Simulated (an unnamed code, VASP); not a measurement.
**Two plane-wave programs on BeS**

```
Be S
1.0
     0.00000    2.43431    2.43431
     2.43431    0.00000    2.43431
     2.43431    2.43431    0.00000
Be S
1 1
Direct
  0.00000 0.00000 0.00000
  0.25000 0.25000 0.25000
```

Alike in both runs: task single point; functional PBE-based screened hybrid with a share of 0.1 of exact exchange and HFSCREEN = 0.5; k mesh 4 × 4 × 4; no spin polarisation.

|  | VASP | unnamed code |
| --- | --- | --- |
| version | VASP 6.6.1 | unnamed code |
| potentials or method | VASP PAW PBE potentials, release 64 (Be, S) | plane waves |
| plane-wave cutoff (eV) | 520 | 420 |
| occupations | gaussian, width 0.01 eV | fixed |
| valence electrons in the cell | 8 | 8 |

The unnamed code gave:

- gap on the k mesh at the Fermi level (eV): 3.31
- pressure (GPa): 0.6

Problem. Which values does VASP return?

Solution. gap on the k mesh at the Fermi level (eV): 3.31; pressure (GPa): 0.5.

VASP's potentials were made for PBE, not for PBE-based screened hybrid. The unnamed code's warnings: stress exchange threshold loose, stress scf threshold loose.

The k mesh is coarse, so the values compare programs but aren't converged.

Time and hardware:

- unnamed code: 2 s of wall time on 4 threads of an Arm Neoverse V1, started by `dft run input.yaml --threads 4 --pin off --max-ram 3686MiB --backend cpu --events-out ev --progress --plain --runs-dir out`.

Each run was timed once on a host shared with other jobs, which can slow it. A time includes anything else that the run computed. The unnamed code was a development build. These times show the scale of the cost.
